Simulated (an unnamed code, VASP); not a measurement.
LiF: VASP beside the unnamed code

```
Li F
1.0
     0.00286   -0.00093    4.02426
    -3.33705    3.30379    2.00927
    -3.32715   -3.29556    2.01078
Li F
4 4
Cartesian
  -2.3543 -0.9654 4.0228
  -2.3651 0.9754 2.0100
  -4.2967 -0.9677 6.0341
  -4.3066 0.9726 4.0215
  -2.3320 -0.9916 2.0109
  -4.3298 0.9990 6.0336
  -2.3399 1.0020 4.0226
  -4.3210 -0.9950 4.0218
```

Change from the starting cell: cell x1, atoms moved at random (sigma 0.15 Å) and cell strained at random (1.5 %), then relaxed without symmetry.

Alike in both runs: functional PBE; k mesh 4 × 4 × 4; occupations gaussian, width 0.1 eV; no spin polarisation.

The unnamed code relaxed the structure, and its values are those at the end. VASP's run is a single point on that final structure, the one shown.

|  | VASP | unnamed code |
| --- | --- | --- |
| version | VASP 6.6.1 | unnamed code |
| potentials or method | VASP PAW PBE potentials, release 64 (Li_sv, F) | scalar-relativistic, plane waves, PAW |
| plane-wave cutoff (eV) | 520 | 420 |
| valence electrons in the cell | 40 | 40 |

```csv
,VASP,unnamed code,unnamed code less VASP
gap on the k mesh at the Fermi level (eV),6.91,6.92,+0.008
least direct gap on the mesh (eV),6.91,6.92,+0.008
```

The k mesh is coarse, so the values compare programs but aren't converged. Noted on VASP's run: the cutoff is under 1.25 times that of the potentials, so the pressure is a little rough.

How long it took:

- unnamed code: 51 s of wall time on 1 thread of an Arm Neoverse V1, started by `dft run input.yaml --threads 1 --pin off --max-ram 2560MiB --backend cpu --events-out ev --progress --plain --runs-dir out`.

Each time is that of a single run on a host shared with other jobs, which can slow it. The unnamed code's time covers its whole relaxation, of 6 steps. The unnamed code was a development build. These times show the scale of the cost.
